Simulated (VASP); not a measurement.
# NaTi4Pd (F-43m) in VASP: notebook

The runs below take NaTi4Pd through single point, relaxation of cell and atoms, with PBE.

Program: VASP 6.6.1. These are calculated values, not measurements. Logs are shortened: lines on timing, memory, paths and dates and some standing lists are left out, and cuts for length are marked.

**1. The cell of the first run**

It takes space group F-43m (No. 216, cubic). The conventional cell has a = 7.571 Å, b = 7.571 Å, c = 7.571 Å, α = 90.00°, β = 90.00°, γ = 90.00°. Within 4.1 Å of Na (site symmetry -43m) lie 12 Ti at 3.14 Å and 4 Pd at 3.28 Å. Within 3.5 Å of Ti (site symmetry 3m) lie 6 Ti at 2.63 to 2.72 Å and 3 Pd at 3.13 Å and 3 Na at 3.14 Å. Pd (site symmetry -43m) has 12 Ti at 3.13 Å and 4 Na at 3.28 Å within 4.1 Å.

The cell was generated, and may not be a known phase.

**2. Single point, PBE**

Input file INCAR:

```
  PREC = Accurate
  ENCUT = 520
  EDIFF = 1E-6
  ISMEAR = 0
  SIGMA = 0.1
  LREAL = False
  LASPH = True
  NELM = 100
  ALGO = Normal
  ISIF = 2
  LWAVE = False
  LCHARG = True
  GGA = PE
  LELF = True
  LVHAR = True
  NBANDS = 42
```

Input file KPOINTS:

```
Automatic mesh
0
Gamma
  8 8 8
```

Input file POSCAR:

```
NaTi4Pd
1.0
    0.0000000000      3.7855492696      3.7855492696
    3.7855492696      0.0000000000      3.7855492696
    3.7855492696      3.7855492696      0.0000000000
Na Ti Pd
1 4 1
Direct
    0.5000000000      0.5000000000      0.5000000000
    0.6315284336      0.1228238555      0.1228238555
    0.1228238555      0.1228238555      0.1228238555
    0.1228238555      0.6315284336      0.1228238555
    0.1228238555      0.1228238555      0.6315284336
    0.7500000000      0.7500000000      0.7500000000
```

Potentials or basis: VASP PAW PBE potentials, release 64 (Na_pv, Ti_sv, Pd).

Launch:

```sh
> cat potpaw_PBE.64/Na_pv/POTCAR potpaw_PBE.64/Ti_sv/POTCAR potpaw_PBE.64/Pd/POTCAR > POTCAR
> mpirun -np 1 vasp_std > vasp.out
```

OUTCAR:

```text
PREC = Accurate
   ENCUT = 520
   EDIFF = 1E-6
   ISMEAR = 0
   LREAL = False
   LASPH = True
   NELM = 100
   ISIF = 2
   GGA = PE

 ion  position               nearest neighbor table
   1  0.500  0.500  0.500-
   2  0.632  0.123  0.123-   3 2.63   4 2.63   5 2.63   4 2.72   5 2.72   3 2.72   6 3.13   6 3.13
                             6 3.13
   3  0.123  0.123  0.123-   2 2.63   4 2.63   5 2.63   2 2.72   4 2.72   5 2.72   6 3.13   6 3.13
                             6 3.13
   4  0.123  0.632  0.123-   2 2.63   3 2.63   5 2.63   2 2.72   5 2.72   3 2.72   6 3.13   6 3.13
                             6 3.13
   5  0.123  0.123  0.632-   2 2.63   3 2.63   4 2.63   4 2.72   2 2.72   3 2.72   6 3.13   6 3.13
                             6 3.13
   6  0.750  0.750  0.750-   2 3.13   4 3.13   2 3.13   5 3.13   4 3.13   5 3.13   3 3.13   3 3.13
                             3 3.13   2 3.13   4 3.13   5 3.13

  LATTYP: Found a face centered cubic cell.
 ALAT       =     7.5710985392

  Lattice vectors:

 A1 = (   0.0000000000,   3.7855492696,   3.7855492696)
 A2 = (   3.7855492696,   0.0000000000,   3.7855492696)
 A3 = (   3.7855492696,   3.7855492696,   0.0000000000)

Analysis of symmetry for initial positions (statically):
=====================================================================
 Subroutine PRICEL returns:
 Original cell was already a primitive cell.

 Routine SETGRP: Setting up the symmetry group for a
 face centered cubic supercell.

 Subroutine GETGRP returns: Found 24 space group operations
 (whereof 24 operations were pure point group operations)
 out of a pool of 48 trial point group operations.

The static configuration has the point symmetry T_d .

Analysis of symmetry for dynamics (positions and initial velocities):
=====================================================================
 Subroutine PRICEL returns:
 Original cell was already a primitive cell.

 Routine SETGRP: Setting up the symmetry group for a
 face centered cubic supercell.

 Subroutine GETGRP returns: Found 24 space group operations
 (whereof 24 operations were pure point group operations)
 out of a pool of 48 trial point group operations.

The dynamic configuration has the point symmetry T_d .

 Subroutine INISYM returns: Found 24 space group operations
 (whereof 24 operations are pure point group operations),
 and found     1 'primitive' translations

----------------------------------------------------------------------------------------
[... 104 lines left out ...]
   NSW    =      0    number of steps for IOM
   IBRION =     -1    ionic relax: 0-MD 1-quasi-New 2-CG
   NFREE  =      0    steps in history (QN), initial steepest desc. (CG)
   ISIF   =      2    stress and relaxation
   ISYM   =      2    0-nonsym 1-usesym 2-fastsym
   POTIM  = 0.5000    time-step for ionic-motion
   TEBEG  =    0.0;   TEEND  =   0.0 temperature during run
   PSTRESS=    0.0 pullay stress
   NELECT =      65.0000    total number of electrons
   NUPDOWN=      -1.0000    fix difference up-down
   EMIN   =  10.00;   EMAX   =-10.00  energy-range for DOS
   EFERMI =   0.00;   METHOD = LEGACY
   ISMEAR =     0;   SIGMA  =   0.10  broadening in eV -4-tet -1-fermi 0-gaus
   EFERMI_NEDOS =   21; number of points for ismear=-14 and -15
   IALGO  =     38    algorithm
   IMIX   =      4    mixing-type and parameters
     AMIX     =   0.40;   BMIX     =  1.00
     AMIX_MAG =   1.60;   BMIX_MAG =  1.00
  volume/ion in A,a.u.               =      18.08       122.03
  Fermi-wavevector in a.u.,A,eV,Ry     =   1.380089  2.607990 25.914272  1.904645
  Thomas-Fermi vector in A             =   2.504998
   LORBIT       =      0    0 simple, 1 ext, 2 COOP (PROOUT), +10 PAW based schemes
   GGA     = PE    functional components
   LHFCALC =     F    Hartree Fock is set to
   AEXX    =    0.0000 exact exchange contribution
   IVDW    =     0    specifies the selected vdW correction
   LEPSILON=     F    determine dielectric tensor
   LRPA    =     F    only Hartree local field effects (RPA)
 non-spin polarized calculation
 Gauss-broadening in eV      SIGMA  =   0.10
  energy-cutoff  :      520.00
  volume of cell :      108.50
 maximum number of plane-waves:      2954
   NGX = 19   NGY = 19   NGZ = 19

 number of electron      64.9999995 magnetization

 Free energy of the ion-electron system (eV)
  ---------------------------------------------------
  ext. energy  EPLUGINS =         0.00000000
  ---------------------------------------------------
  free energy    TOTEN  =       -35.38118096 eV

  energy without entropy =      -35.33423588  energy(sigma->0) =      -35.35770842

 E-fermi :   6.6762     XC(G=0): -10.9172

 val. band max:        6.6647984085   @ k =  -0.2500   0.2500   0.0000
 cond. band min:       6.6785974345   @ k =   0.2500   0.0000   0.0000
 fundamental gap:      0.0137990260
 Fermi energy:         6.6761719131

 k-point     1 :       0.0000    0.0000    0.0000
  band No.  band energies     occupation
      1     -49.9150      2.00000
      2     -49.7049      2.00000
      3     -49.7049      2.00000
      4     -49.7049      2.00000
      5     -26.7202      2.00000
      6     -26.3770      2.00000
[... 1069 lines left out ...]
     41       8.9546      0.00000
     42       9.1241      0.00000

 [... further k-points ...]

------------------------ aborting loop because EDIFF is reached ----------------------------------------

  FORCE on cell =-STRESS in cart. coord.  units (eV):
  Direction    XX          YY          ZZ          XY          YZ          ZX
  --------------------------------------------------------------------------------------
  -------------------------------------------------------------------------------------
  Total       -0.1095996     -0.1095996     -0.1095996     -0.0000000      0.0000000      0.0000000
  in kB       -1.6184640     -1.6184640     -1.6184640     -0.0000000      0.0000000      0.0000000
  external PRESSURE =      -1.6184640 kB  Pullay stress =       0.0000000 kB

 VOLUME and BASIS-vectors are now :
 -----------------------------------------------------------------------------
  energy-cutoff  :      520.00
  volume of cell :      108.50
      direct lattice vectors                 reciprocal lattice vectors
     0.000000000  3.785549270  3.785549270    -0.132081229  0.132081229  0.132081229
     3.785549270  0.000000000  3.785549270     0.132081229 -0.132081229  0.132081229
     3.785549270  3.785549270  0.000000000     0.132081229  0.132081229 -0.132081229

 POSITION                                       TOTAL-FORCE (eV/Angst)
 -----------------------------------------------------------------------------------
      3.78555      3.78555      3.78555         0.000000      0.000000      0.000000
      0.92991      2.85564      2.85564         0.003675     -0.003675     -0.003675
      0.92991      0.92991      0.92991         0.003675      0.003675      0.003675
      2.85564      0.92991      2.85564        -0.003675      0.003675     -0.003675
      2.85564      2.85564      0.92991        -0.003675     -0.003675      0.003675
      5.67832      5.67832      5.67832         0.000000      0.000000      0.000000
 -----------------------------------------------------------------------------------
    total drift:                               -0.000003     -0.000003     -0.000003

  FREE ENERGIE OF THE ION-ELECTRON SYSTEM (eV)
  ---------------------------------------------------
  free  energy   TOTEN  =       -35.3811809618 eV

  energy  without entropy=      -35.3342358816  energy(sigma->0) =      -35.35770842
```

Wall time 3.2 min (1 thread of Intel Xeon Platinum 8259CL at 2.50GHz (Skylake/Cascade Lake), shared host); peak memory 0.3 GiB.

Results:

* Free energy: -35.3812 eV
* Pressure: -0.2 GPa
* Largest force: 0.006 eV/Å
* Band gap on the k mesh: zero (an odd number of electrons rules out a gap without spin polarisation)

Forces on the atoms (eV/Å):
```
Na   0.000  0.000  0.000
Ti   0.004 -0.004 -0.004
Ti   0.004  0.004  0.004
Ti  -0.004  0.004 -0.004
Ti  -0.004 -0.004  0.004
Pd   0.000  0.000  0.000
```

**3. Relaxation of cell and atoms, PBE**

Input file INCAR:

```
SYSTEM = NaTi4Pd
PREC     = Accurate       ! precision mode
ENCUT    = 600            ! plane-wave cutoff, eV
EDIFF    = 1E-7           ! SCF threshold, eV
ISMEAR   = 0              ! smearing method
SIGMA    = 0.1            ! smearing width, eV
LREAL    = .False.        ! projectors in reciprocal space
LASPH    = .True.         ! aspherical terms in the spheres
NELM     = 100            ! most SCF steps
ALGO     = Normal         ! electronic algorithm
ISIF     = 3              ! what is computed and relaxed
LWAVE    = .False.        ! write WAVECAR
LCHARG   = .False.        ! write CHGCAR
GGA      = PE             ! functional
IBRION   = 2              ! ionic algorithm
NSW      = 100            ! ionic steps
EDIFFG   = -0.01          ! ionic threshold
```

Input file KPOINTS:

```
regular mesh
0
Gamma
  8 8 8
  0 0 0
```

Input file POSCAR:

```
NaTi4Pd
1.0
    0.0000000000      3.7839558109      3.7839558109
    3.7839558109      0.0000000000      3.7839558109
    3.7839558109      3.7839558109      0.0000000000
Na Ti Pd
1 4 1
Direct
    0.5000000000      0.5000000000      0.5000000000
    0.6311831213      0.1229389596      0.1229389596
    0.1229389596      0.1229389596      0.1229389596
    0.1229389596      0.6311831213      0.1229389596
    0.1229389596      0.1229389596      0.6311831213
    0.7500000000      0.7500000000      0.7500000000
```

Potentials or basis: VASP PAW PBE potentials, release 64 (Na_pv, Ti_sv, Pd).

Launch:

```sh
> cat potpaw_PBE.64/Na_pv/POTCAR potpaw_PBE.64/Ti_sv/POTCAR potpaw_PBE.64/Pd/POTCAR > POTCAR
> mpirun -np 1 vasp_std > vasp.out
```

OUTCAR:

```text
SYSTEM = NaTi4Pd
   PREC = Accurate
   ENCUT = 600
   EDIFF = 1E-7
   ISMEAR = 0
   LREAL = .False.
   LASPH = .True.
   NELM = 100
   ISIF = 3
   GGA = PE
   IBRION = 2
   NSW = 100
   EDIFFG = -0.01

 ion  position               nearest neighbor table
   1  0.500  0.500  0.500-
   2  0.631  0.123  0.123-   3 2.63   4 2.63   5 2.63   4 2.72   5 2.72   3 2.72   6 3.13   6 3.13
                             6 3.13
   3  0.123  0.123  0.123-   2 2.63   4 2.63   5 2.63   2 2.72   4 2.72   5 2.72   6 3.13   6 3.13
                             6 3.13
   4  0.123  0.631  0.123-   2 2.63   3 2.63   5 2.63   2 2.72   5 2.72   3 2.72   6 3.13   6 3.13
                             6 3.13
   5  0.123  0.123  0.631-   2 2.63   3 2.63   4 2.63   4 2.72   2 2.72   3 2.72   6 3.13   6 3.13
                             6 3.13
   6  0.750  0.750  0.750-   2 3.13   4 3.13   2 3.13   5 3.13   4 3.13   5 3.13   3 3.13   3 3.13
                             3 3.13   2 3.13   4 3.13   5 3.13

  LATTYP: Found a face centered cubic cell.
 ALAT       =     7.5679116218

  Lattice vectors:

 A1 = (   0.0000000000,   3.7839558109,   3.7839558109)
 A2 = (   3.7839558109,   0.0000000000,   3.7839558109)
 A3 = (   3.7839558109,   3.7839558109,   0.0000000000)

Analysis of symmetry for initial positions (statically):
=====================================================================
 Subroutine PRICEL returns:
 Original cell was already a primitive cell.

 Routine SETGRP: Setting up the symmetry group for a
 face centered cubic supercell.

 Subroutine GETGRP returns: Found 24 space group operations
 (whereof 24 operations were pure point group operations)
 out of a pool of 48 trial point group operations.

The static configuration has the point symmetry T_d .

Analysis of symmetry for dynamics (positions and initial velocities):
=====================================================================
 Subroutine PRICEL returns:
 Original cell was already a primitive cell.
[... 196 lines left out ...]
    total drift:                               -0.000002     -0.000002     -0.000002

  FREE ENERGIE OF THE ION-ELECTRON SYSTEM (eV)
  ---------------------------------------------------
  free  energy   TOTEN  =       -35.3804437345 eV

  energy  without entropy=      -35.3334936309  energy(sigma->0) =      -35.35696868

--------------------------------------- Ionic step        2  -------------------------------------------

 number of electron      65.0000004 magnetization

 Free energy of the ion-electron system (eV)
  ---------------------------------------------------
  ext. energy  EPLUGINS =         0.00000000
  ---------------------------------------------------
  free energy    TOTEN  =       -35.38050718 eV

  energy without entropy =      -35.33374706  energy(sigma->0) =      -35.35712712

 E-fermi :   6.6996     XC(G=0): -10.9290

 val. band max:        6.6878471600   @ k =  -0.2500   0.2500   0.0000
 cond. band min:       6.7019487448   @ k =   0.2500   0.0000   0.0000
 fundamental gap:      0.0141015848
 Fermi energy:         6.6996318799

 k-point     1 :       0.0000    0.0000    0.0000
  band No.  band energies     occupation
      1     -49.8872      2.00000
      2     -49.6753      2.00000
      3     -49.6753      2.00000
      4     -49.6753      2.00000
      5     -26.6985      2.00000
      6     -26.3507      2.00000
[... 997 lines left out ...]
     38       8.0178      0.00000
     39       8.1099      0.00000

 [... further k-points ...]

------------------------ aborting loop because EDIFF is reached ----------------------------------------

  FORCE on cell =-STRESS in cart. coord.  units (eV):
  Direction    XX          YY          ZZ          XY          YZ          ZX
  --------------------------------------------------------------------------------------
  -------------------------------------------------------------------------------------
  Total        0.0050626      0.0050626      0.0050626      0.0000000     -0.0000000     -0.0000000
  in kB        0.0749451      0.0749451      0.0749451      0.0000000     -0.0000000     -0.0000000
  external PRESSURE =       0.0749451 kB  Pullay stress =       0.0000000 kB

 VOLUME and BASIS-vectors are now :
 -----------------------------------------------------------------------------
  energy-cutoff  :      600.00
  volume of cell :      108.23
      direct lattice vectors                 reciprocal lattice vectors
    -0.000000000  3.782423449  3.782423449    -0.132190382  0.132190382  0.132190382
     3.782423449  0.000000000  3.782423449     0.132190382 -0.132190382  0.132190382
     3.782423449  3.782423449  0.000000000     0.132190382  0.132190382 -0.132190382

 POSITION                                       TOTAL-FORCE (eV/Angst)
 -----------------------------------------------------------------------------------
      3.78242      3.78242      3.78242         0.000000      0.000000      0.000000
      0.92952      2.85290      2.85290        -0.001715      0.001715      0.001715
      0.92952      0.92952      0.92952        -0.001715     -0.001715     -0.001715
      2.85290      0.92952      2.85290         0.001715     -0.001715      0.001715
      2.85290      2.85290      0.92952         0.001715      0.001715     -0.001715
      5.67364      5.67364      5.67364         0.000000      0.000000      0.000000
 -----------------------------------------------------------------------------------
    total drift:                               -0.000002     -0.000002     -0.000002

  FREE ENERGIE OF THE ION-ELECTRON SYSTEM (eV)
  ---------------------------------------------------
  free  energy   TOTEN  =       -35.3805071825 eV

  energy  without entropy=      -35.3337470569  energy(sigma->0) =      -35.35712712

 reached required accuracy - stopping structural energy minimisation
```

Run time: 8.7 min. Hardware: 1 thread of Intel Xeon Platinum 8259CL at 2.50GHz (Skylake/Cascade Lake), shared host; peak memory 0.41 GiB.

Results:

* Free energy: -35.3805 eV
* Relaxed volume: 18.04 Å³/atom
* Relaxed cell: a = 5.349 Å, b = 5.349 Å, c = 5.349 Å, α = 60.00°, β = 60.00°, γ = 60.00°
* Space group after relaxing (to 0.1 Å): F-43m (No. 216)
* Energy gained by relaxing: 0.0 meV/atom
* Ionic steps: 2
* Pressure after relaxing: 0.0 GPa
* Band gap on the k mesh: zero (an odd number of electrons rules out a gap without spin polarisation)

Forces on the atoms (eV/Å):
```
Na   0.000  0.000  0.000
Ti  -0.002  0.002  0.002
Ti  -0.002 -0.002 -0.002
Ti   0.002 -0.002  0.002
Ti   0.002  0.002 -0.002
Pd   0.000  0.000  0.000
```

Final structure:
```
Na Ti Pd
1.0
     0.00000    3.78242    3.78242
     3.78242    0.00000    3.78242
     3.78242    3.78242    0.00000
Na Ti Pd
1 4 1
Direct
  0.50000 0.50000 0.50000
  0.63138 0.12287 0.12287
  0.12287 0.12287 0.12287
  0.12287 0.63138 0.12287
  0.12287 0.12287 0.63138
  0.75000 0.75000 0.75000
```

**4. Single point, PBE**

Input file INCAR:

```
ALGO = Normal
EDIFF = 1E-6
ENCUT = 520
GGA = PE
ISIF = 2
ISMEAR = 0
LASPH = True
LCHARG = False
LREAL = False
LWAVE = False
NBANDS = 42
NELM = 100
PREC = Accurate
SIGMA = 0.1
```

Input file KPOINTS:

```
k-points
0
Gamma
  4 4 4
```

Input file POSCAR:

```
NaTi4Pd
1.0
    0.0000000000      3.7839558109      3.7839558109
    3.7839558109      0.0000000000      3.7839558109
    3.7839558109      3.7839558109      0.0000000000
Na Ti Pd
1 4 1
Direct
    0.5000000000      0.5000000000      0.5000000000
    0.8770610404      0.3688168787      0.8770610404
    0.8770610404      0.8770610404      0.3688168787
    0.8770610404      0.8770610404      0.8770610404
    0.3688168787      0.8770610404      0.8770610404
    0.2500000000      0.2500000000      0.2500000000
```

Launch:

```sh
> cat potpaw_PBE.64/Na_pv/POTCAR potpaw_PBE.64/Ti_sv/POTCAR potpaw_PBE.64/Pd/POTCAR > POTCAR
> mpirun -np 1 vasp_std > vasp.out
```

It took 72 s on 1 thread of Intel Xeon Platinum 8259CL at 2.50GHz (Skylake/Cascade Lake), shared host; peak memory 0.25 GiB.

The run converged. Its results:

```
Free energy            : -35.3559 eV
Pressure               : -0.1 GPa
Largest force          : 0.022 eV/Å
Band gap on the k mesh : zero (an odd number of electrons rules out a gap without spin polarisation)
```

Forces on the atoms (eV/Å):
```
Na   0.000  0.000  0.000
Ti   0.013 -0.013  0.013
Ti   0.013  0.013 -0.013
Ti  -0.013 -0.013 -0.013
Ti  -0.013  0.013  0.013
Pd   0.000  0.000  0.000
```

Levels at points of the mesh, in eV from the Fermi level:
| k point | band 31 | band 32 | band 33 | band 34 | band 35 | band 36 |
| --- | --- | --- | --- | --- | --- | --- |
| (0.00, 0.00, 0.00) | -0.72 | -0.72 | -0.18 | -0.18 | 2.63 | 2.63 |
| (0.50, 0.00, 0.00) | -0.06 | -0.06 | 0.26 | 0.26 | 0.28 | 0.85 |
| (0.50, 0.50, 0.00) | -0.13 | -0.13 | -0.09 | 0.07 | 0.73 | 0.99 |

[end of part 1 of 2]
